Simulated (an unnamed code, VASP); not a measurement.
**Ge: VASP beside the unnamed code**

```
CELL_PARAMETERS angstrom
0.00000 2.82877 2.74391
2.82877 0.00000 2.74391
2.82877 2.82877 0.00000
ATOMIC_POSITIONS crystal
Ge 0.50000 0.50000 0.50000
Ge 0.75000 0.75000 0.75000
```

Change from the starting cell: zz strain of -3 %, crystal datasets.

Alike in both runs: task electric field gradients; functional PBE; k mesh 10 × 10 × 10; occupations fermi-dirac, width 0.05 eV; no spin polarisation.

```csv
,VASP,unnamed code
version,VASP 6.6.1,unnamed code
potentials or method,"VASP PAW PBE potentials, release 64 (Ge_d), cutoff 410 eV","all-electron PAW with datasets made for the crystal, scalar-relativistic"
```

The unnamed code gave:

```
size of Vzz on the site where it differs most (V/Å²) : 1.3
```

Q: Which values does VASP return?

A: Size of Vzz on the site where it differs most (V/Å²): 1.0.

The unnamed code ran all-electron here, and VASP with PAW potentials.

Cost of the runs:

|  | VASP | unnamed code |
| --- | --- | --- |
| wall time | not given | 5.9 s |
| run on | 1 core | 1 thread |
| processor | Intel Xeon 8259CL | Arm Neoverse V2 |
| launch command | `mpirun -np 1 vasp_std > vasp.out` | `dft run input.yaml --threads 1 --pin off --max-ram 3072MiB --backend cpu --events-out ev --progress --plain --runs-dir out` |

Each time is that of a single run on a shared host, so it is rough. A time includes anything else that the run computed. The unnamed code was a development build. These times show the scale of the cost.
